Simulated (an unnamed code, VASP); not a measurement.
# TaSi14Ni16: VASP beside the unnamed code

```xyz
31
Lattice="-5.1384 3.3971 5.5985 5.1384 -3.3971 5.5985 5.1384 3.3971 -5.5985" Properties=species:S:1:pos:R:3 pbc="T T T"
Si    4.2459    2.5370   -2.3353
Si    4.2337   -0.9642    3.4021
Si   -0.9029    2.5853    3.2569
Si    0.9749    0.8655    2.2978
Si    0.9995    4.2260    2.3265
Si    0.8583    0.7738    8.0635
Si    1.6337    2.5296   -0.4739
Si    1.7031   -0.8094    5.0638
Si   -3.4985    2.5208    5.0943
Si    1.7099    2.5219    5.0954
Si    3.5295    0.8657    0.4538
Si    8.5962    0.8297    0.5452
Si    3.4048    4.2718    0.3825
Si    3.5009    0.8685    6.0762
Ta    5.6115    1.0196    2.2693
Ni    2.5750    4.2453   -1.8264
Ni    2.7099    0.8624    3.8200
Ni   -2.4988    4.2502    3.8754
Ni    2.6409    4.2487    3.8960
Ni    2.5942   -0.8259    1.7387
Ni    7.6117   -0.8834    1.7764
Ni    2.6196    2.5228    1.7157
Ni    2.5201   -0.8143    7.3476
Ni    5.2388    0.8472   -1.0120
Ni    5.2145   -2.6196    4.6446
Ni    0.0529    0.9002    4.4291
Ni    5.2348    0.7989    4.6507
Ni   -0.0314    2.5521    1.1005
Ni    5.1106    2.8761    0.8650
Ni   -0.0207    5.9244    1.0816
Ni   -0.0181    2.3525    6.6352
```

Alike in both runs: task single point; functional LDA; k mesh 3 × 2 × 3; occupations methfessel-paxton of order 1, width 0.1 eV; no spin polarisation.

|  | VASP | unnamed code |
| --- | --- | --- |
| version | VASP 6.6.1 | unnamed code |
| potentials or method | VASP PAW LDA potentials, release 64 (Si, Ta_pv, Ni) | plane-wave PAW DFT |
| plane-wave cutoff (eV) | 520 | 420 |
| valence electrons in the cell | 227 | 357 |

The unnamed code gave:

| Item | Value |
| --- | --- |
| rms of the force components (eV/Å) | 0.091 |

Estimate VASP's values.

rms of the force components (eV/Å): 0.086.

The unnamed code warns that its potentials were made for another functional, while VASP's fit it. LDA's correlation is that of Perdew and Zunger in VASP and of Perdew and Wang (1992) in the unnamed code. VASP's potentials hold 227 valence electrons a cell and the unnamed code's 357, so a difference there can come from the potentials and not from the codes.

The k mesh is coarse, so the values compare programs but aren't converged. Spin-orbit coupling is off throughout.

Time and hardware:

|  | VASP | unnamed code |
| --- | --- | --- |
| wall time | not given | 23 s |
| run on | 1 core | 8 threads |
| processor | Intel Xeon Platinum 8375C (Ice Lake) | Arm Neoverse V2 |
| launch command | `mpirun -np 1 vasp_std > vasp.out` | `dft run input.yaml --threads 8 --pin off --max-ram 19783MiB --backend cpu --events-out ev --progress --plain --runs-dir out` |

Each run was timed once on a shared host, so it is rough. A time includes anything else that the run computed. The unnamed code was a development build.
